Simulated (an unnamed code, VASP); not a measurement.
Two plane-wave programs on Hf3C2

File INCAR:

```
SYSTEM = Hf3C2
ALGO = Normal
EDIFF = 1E-7
EDIFFG = -0.08
ENCUT = 600
GGA = PE
GGA_COMPAT = .FALSE.
IBRION = 2
ISIF = 3
ISMEAR = 0
LASPH = .TRUE.
LCHARG = .FALSE.
LREAL = .FALSE.
LWAVE = .FALSE.
NELM = 120
NELMIN = 4
NSW = 36
PREC = Accurate
SIGMA = 0.2
```

Contents of KPOINTS:

```
k-points
0
G
  4 4 3
  0 0 0
```

File POSCAR:

```
Hf3C2
1.0
    4.3380309800      0.0000000000      0.0000000000
   -2.1690154900      3.7568450300      0.0000000000
    0.0000000000      0.0000000000      6.4024420900
Hf C
3 2
Direct
    0.3333333300      0.6666666700      0.5000000000
    0.6666666700      0.3333333300      0.5000000000
    0.0000000000      0.0000000000      0.0000000000
    0.0000000000      0.0000000000      0.7029960200
    0.0000000000      0.0000000000      0.2970039800
```

Input for the unnamed code:

```yaml
crystal:
  lattice:
    - [4.33803098, 0.0, 0.0]
    - [-2.16901549, 3.75684503, 0.0]
    - [0.0, 0.0, 6.40244209]
  atoms:
    - { symbol: Hf, position: [0.33333333, 0.66666667, 0.5] }
    - { symbol: Hf, position: [0.66666667, 0.33333333, 0.5] }
    - { symbol: Hf, position: [0.0, 0.0, 0.0] }
    - { symbol: C, position: [0.0, 0.0, 0.70299602] }
    - { symbol: C, position: [0.0, 0.0, 0.29700398] }
basis:
  ecutwfc: 420
kpoints:
  mp_grid: { grid: [4, 4, 3] }
hamiltonian:
  xc: pbe
scf:
  occupations: { method: gaussian, width: 0.2 }
  lower_state_search: "off"
output:
  forces: true
  stress: true
  eigenvalues: true
relax:
  adjacent_minimum: "off"
  f_tol: 0.08
  max_steps: 16
  cell: { stress_tol: 0.8 }
```

Alike in both runs: task relaxation of cell and atoms; functional PBE; k mesh 4 × 4 × 3; occupations gaussian, width 0.2 eV; no spin polarisation.

|  | VASP | unnamed code |
| --- | --- | --- |
| version | VASP 6.6.1 | unnamed code |
| potentials or method | VASP PAW PBE potentials, release 64 (Hf_pv, C) | scalar-relativistic, plane waves, PAW |
| plane-wave cutoff (eV) | 600 | 420 |
| valence electrons in the cell | 38 | 86 |

|  | VASP | unnamed code | unnamed code less VASP |
| --- | --- | --- | --- |
| gap on the k mesh at the Fermi level, each at its own relaxed structure (eV) | none | none | - |
| relaxed volume (Å³/atom) | 18.66 | 18.78 | +0.120 |
| relaxed length of the cell vector where the two differ most in proportion (Å) | 4.404 | 4.416 | +0.0116 |

A gap of «none» marks a metal or a gap that the smearing closes. VASP's potentials hold 38 valence electrons a cell and the unnamed code's 86, so a difference there can come from the potentials and not from the codes.

The k mesh is coarse, so the values compare programs but aren't converged. Spin-orbit coupling is off throughout.

Cost of the runs:

|  | unnamed code | VASP |
| --- | --- | --- |
| wall time | 20 s | not given |
| run on | 1 thread | 1 core |
| processor | Intel Xeon 6975P-C (Granite Rapids) | Intel Xeon 8481C |
| launch command | `dft run input.yaml --threads 1 --pin off --max-ram 2560MiB --backend cpu --events-out ev --progress --plain --runs-dir out` | `mpirun -np 1 vasp_std > vasp.out` |

Each run was timed once on a shared host, so it is rough. The unnamed code's time covers its whole relaxation, of 9 steps. The unnamed code was a development build.
